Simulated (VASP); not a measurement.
Wanted: the native input for a VASP 6.6.1 run.

```yaml
Task: single point
Functional: PBEsol
Potentials_or_basis: VASP PAW PBE potentials, release 64 (Hg)
Cutoff: 500 eV
k_mesh: 11 × 11 × 11
Occupations: fermi-dirac, width 0.1 eV
Spin: no spin polarisation
Dipole_correction: no
Further_INCAR_settings: ALGO = Normal; EDIFF = 1e-06; NBANDS = 12
```

The structure of Hg lies in POSCAR:

```
Hg
1.0
    2.9461152924      0.0000000000      0.0000000000
    0.0000000000      2.9461152924      0.0000000000
    0.0000000000      0.0000000000      2.9461152924
Hg
1
Direct
    0.0000000000      0.0000000000      0.0000000000
```

The input as run:

INCAR

```
PREC = Accurate
ENCUT = 500
EDIFF = 1E-6
ISMEAR = -1
SIGMA = 0.1
LREAL = False
LASPH = True
NELM = 120
ALGO = Normal
ISIF = 2
LWAVE = False
LCHARG = False
GGA = PS
NBANDS = 12
GGA_COMPAT = False
```

KPOINTS

```
regular mesh
0
Gamma
  11 11 11
```

Potentials or basis: VASP PAW PBE potentials, release 64 (Hg).

The run is started by

```sh
$ cat potpaw_PBE.64/Hg/POTCAR > POTCAR
$ mpirun -np 1 vasp_std > vasp.out
```

Results of the run:

```
Pressure               : 0.4 GPa
Band gap on the k mesh : zero (bands 6 and 7 overlap by 4.38 eV)
```

Caveat: the PAW data sets were made with another functional, which shifts forces and pressure a little; spin-orbit coupling is left out, which moves the levels of the heavy elements.

Run time: 14 s on 1 thread of Intel Xeon 8481C (shared host), peak memory 0.14 GiB.
